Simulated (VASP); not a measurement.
# LaZn: single point with LDA

The system is LaZn.

```xyz
2
Lattice="3.6459 0.0000 0.0000 0.0000 3.6459 0.0000 0.0000 0.0000 3.6459" Properties=species:S:1:pos:R:3 pbc="T T T"
La    1.8230    1.8230    1.8230
Zn    0.0000    0.0000    0.0000
```

| Item | Value |
| --- | --- |
| Program | VASP 6.6.1 |
| Task | single point |
| Functional | LDA |
| Potentials or basis | VASP PAW LDA potentials, release 64 (La, Zn) |
| Cutoff | 520 eV |
| k mesh | 6 × 6 × 6 |
| Occupations | fermi-dirac, width 0.1 eV |
| Spin | no spin polarisation |
| Dipole correction | no |
| Further INCAR settings | ALGO = Normal; EDIFF = 1e-06; NBANDS = 18 |

| Property | Result |
| --- | --- |
| Pressure | 0.0 GPa |
| Band gap on the k mesh | zero (an odd number of electrons rules out a gap without spin polarisation) |

Levels at points of the mesh, in eV from the Fermi level:
```tsv
k point	band 8	band 9	band 10	band 11	band 12	band 13	band 14	band 15	band 16	band 17
(0.00, 0.00, 0.00)	-7.03	-7.03	-6.18	-0.44	-0.44	1.85	1.85	1.85	1.99	1.99
(0.50, 0.00, 0.00)	-7.02	-6.98	-3.16	-2.57	0.07	1.24	1.24	1.67	1.92	2.08
(0.50, 0.50, 0.00)	-7.12	-6.90	-4.41	0.46	0.65	0.65	1.79	1.99	1.99	2.38
(0.50, 0.50, 0.50)	-6.89	-6.89	-2.28	-2.28	-2.28	-1.60	2.03	2.03	2.03	2.33
```

Run time: 8.5 s on 1 thread of Intel Xeon 8481C (shared host), peak memory 0.16 GiB.

Caveat: spin-orbit coupling is left out, which moves the levels of the heavy elements.
